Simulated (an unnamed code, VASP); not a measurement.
## One calculation of B3C2, two programs

```xyz
10
Lattice="5.9107 0.0000 0.0000 -2.9553 5.1188 0.0000 0.0000 0.0000 3.6483" Properties=species:S:1:pos:R:3 pbc="T T T"
B     2.2876    3.1524    0.9121
B     0.9185    4.7139    2.7362
B     4.5416    1.5615    0.9121
B    -1.5862    3.5573    2.7362
B     0.6678    1.9664    2.7362
B     2.0368    0.4049    0.9121
C     2.9553    1.7063    2.7362
C     0.0000    3.4125    0.9121
C     0.0000    0.0000    1.8242
C     0.0000    0.0000    0.0000
```

Change from the starting cell: species swapped into the Er3Ru2 type (P6_3/m, No. 176).

Alike in both runs: task relaxation of cell and atoms; functional PBE; k mesh 3 × 3 × 6; occupations gaussian, width 0.1 eV; no spin polarisation.

|  | VASP | unnamed code |
| --- | --- | --- |
| version | VASP 6.6.1 | unnamed code |
| potentials or method | VASP PAW PBE potentials, release 64 (B, C), cutoff 600 eV | scalar-relativistic, plane waves, PAW |
| valence electrons in the cell | 34 | 34 |

|  | VASP | unnamed code | unnamed code less VASP |
| --- | --- | --- | --- |
| gap on the k mesh at the Fermi level, each at its own relaxed structure (eV) | none | none | - |
| relaxed volume (Å³/atom) | 6.87 | 6.89 | +0.017 |
| relaxed length of the cell vector where the two differ most in proportion (Å) | 5.077 | 5.103 | +0.0252 |

A gap of «none» marks a metal or a gap that the smearing closes.

The k mesh is coarse, so the values compare programs but aren't converged. Noted on VASP's run: the volume moved by over 15 %.

Cost of the runs:

|  | VASP | unnamed code |
| --- | --- | --- |
| wall time | not given | 106 s |
| run on | 1 core | 1 thread |
| processor | Intel Xeon 6975P-C (Granite Rapids) | Intel Xeon at 2.5 GHz (Skylake/Cascade Lake) |
| launch command | `mpirun -np 1 vasp_std > vasp.out` | `dft run input.yaml --threads 1 --pin off --max-ram 2560MiB --backend cpu --events-out ev --progress --plain --runs-dir out` |

Each run was timed once on a host shared with other jobs, which can slow it. The unnamed code's time covers its whole relaxation, of 21 steps. The unnamed code was a development build. These times show the scale of the cost.
